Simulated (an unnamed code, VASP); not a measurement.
# TaN in VASP and in the unnamed code

Contents of POSCAR:

```
TaN
1.0
    2.9361543272      0.0000000000      0.0000000000
   -1.4680771636      2.5427842368      0.0000000000
    0.0000000000      0.0000000000      2.8846185526
Ta N
1 1
Direct
    0.3333333333      0.6666666667      0.5000000000
    0.0000000000      0.0000000000     -0.0173333143
```

Contents of INCAR.step1:

```
SYSTEM = TaN
ALGO = Normal ; EDIFF = 1E-4
ENCUT = 520 ; GGA = PE
ISMEAR = 0 ; LASPH = .TRUE.
LCHARG = .FALSE. ; LREAL = .FALSE.
LWAVE = .TRUE. ; NBANDS = 15
NELM = 80 ; PREC = Accurate
SIGMA = 0.15
```

Contents of INCAR.step2:

```
SYSTEM = TaN
ALGO = Normal ; EDIFF = 1E-6
ENCUT = 520 ; ISIF = 2
ISMEAR = 0 ; ISTART = 1
LASPH = .TRUE. ; LCHARG = .FALSE.
LMIXTAU = .TRUE. ; LREAL = .FALSE.
LWAVE = .FALSE. ; METAGGA = R2SCAN
NBANDS = 15 ; NELM = 80
PREC = Accurate ; SIGMA = 0.15
```

The input KPOINTS:

```
k-points
0
G
  24 24 20
  0 0 0
```

Input for the unnamed code:

```yaml
crystal:
  lattice:
    - [2.9361543272, 0.0, 0.0]
    - [-1.4680771636, 2.5427842368, 0.0]
    - [0.0, 0.0, 2.8846185526]
  atoms:
    - { symbol: Ta, position: [0.3333333333, 0.6666666667, 0.5] }
    - { symbol: "N", position: [0.0, 0.0, -0.0173333143] }
basis:
  ecutwfc: 500
kpoints:
  mp_grid: { grid: [24, 24, 20] }
hamiltonian:
  xc: r2scan
scf:
  occupations: { method: gaussian, width: 0.15 }
output:
  forces: true
  stress: true
  eigenvalues: true
```

Change from the starting cell: all N atoms moved +0.050 Å, as atom 2 towards its neighbour atom 2 (N) at 2.885 Å.

Alike in both runs: task single point; functional r2SCAN; k mesh 24 × 24 × 20; occupations gaussian, width 0.15 eV; no spin polarisation.

|  | VASP | unnamed code |
| --- | --- | --- |
| version | VASP 6.6.1 | unnamed code |
| potentials or method | VASP PAW PBE potentials, release 64 (Ta_pv, N) | scalar-relativistic, plane waves, PAW |
| plane-wave cutoff (eV) | 520 | 500 |
| valence electrons in the cell | 16 | 18 |

|  | VASP | unnamed code | unnamed code less VASP |
| --- | --- | --- | --- |
| gap on the k mesh at the Fermi level (eV) | none | none | - |
| pressure (GPa) | 2.1 | 0.5 | -1.63 |
| traceless stress, the component that is largest in VASP (GPa) | 0.30 | 0.14 | -0.160 |
| rms of the force components (eV/Å) | 0.416 | 0.417 | +0.0011 |

VASP's potentials were made for PBE, not for r2SCAN. Atom by atom the forces differ by 0.001 eV/Å (rms over components). A gap of «none» marks a metal or a gap that the smearing closes. The functional is the same, so the differences come from potentials, cutoffs and numerics. VASP's potentials hold 16 valence electrons a cell and the unnamed code's 18, so a difference there can come from the potentials and not from the codes.

Spin-orbit coupling is off throughout.

Run times:

|  | VASP | unnamed code |
| --- | --- | --- |
| wall time | not given | 56 s |
| run on | 1 core | 1 thread |
| processor | virtual AMD Turin | Intel Xeon Platinum 8259CL (Skylake/Cascade Lake) |
| launch command | `mpirun -np 1 vasp_std > vasp.out` | `dft run input.yaml --threads 1 --pin off --max-ram 2560MiB --backend cpu --events-out ev --progress --plain --runs-dir out` |

Each time is that of a single run on a shared host, so it is rough. A time includes anything else that the run computed. The unnamed code was a development build.
